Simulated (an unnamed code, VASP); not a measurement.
# GaAs: VASP beside the unnamed code

```xyz
2
Lattice="0.0000 2.8268 2.8268 2.8268 0.0000 2.8268 2.8268 2.8268 0.0000" Properties=species:S:1:pos:R:3 pbc="T T T"
As    4.2403    4.2403    4.2403
Ga    0.0000    0.0000    0.0000
```

Alike in both runs: task single point; functional r2SCAN50; k mesh 4 × 4 × 4; occupations fermi-dirac, width 0.05 eV; no spin polarisation.

|  | VASP | unnamed code |
| --- | --- | --- |
| version | VASP 6.6.1 | unnamed code |
| potentials or method | VASP PAW PBE potentials, release 64 (As_d, Ga_d) | unnamed-code PAW |
| plane-wave cutoff (eV) | 440 | 500 |
| valence electrons in the cell | 28 | 28 |

The unnamed code gave:

| Quantity | Value |
| --- | --- |
| gap on the k mesh at the Fermi level (eV) | 3.84 |
| least direct gap on the mesh (eV) | 3.84 |

Estimate VASP's values.

gap on the k mesh at the Fermi level (eV): 3.91; least direct gap on the mesh (eV): 3.91.

VASP's potentials were made for PBE, not for r2SCAN50.

The k mesh is coarse, so the values compare programs but aren't converged.

Cost of the runs:

|  | VASP | unnamed code |
| --- | --- | --- |
| wall time | not given | 15 s |
| run on | 1 core | 2 threads |
| processor | AMD EPYC 9R45 (Zen 5) | Arm Neoverse V1 |
| launch command | `mpirun -np 1 vasp_std > vasp.out` | `dft run input.yaml --threads 2 --pin off --max-ram 5632MiB --backend cpu --events-out ev --progress --plain --runs-dir out` |

Each run was timed once on a host shared with other jobs, which can slow it. A time includes anything else that the run computed. The unnamed code was a development build.
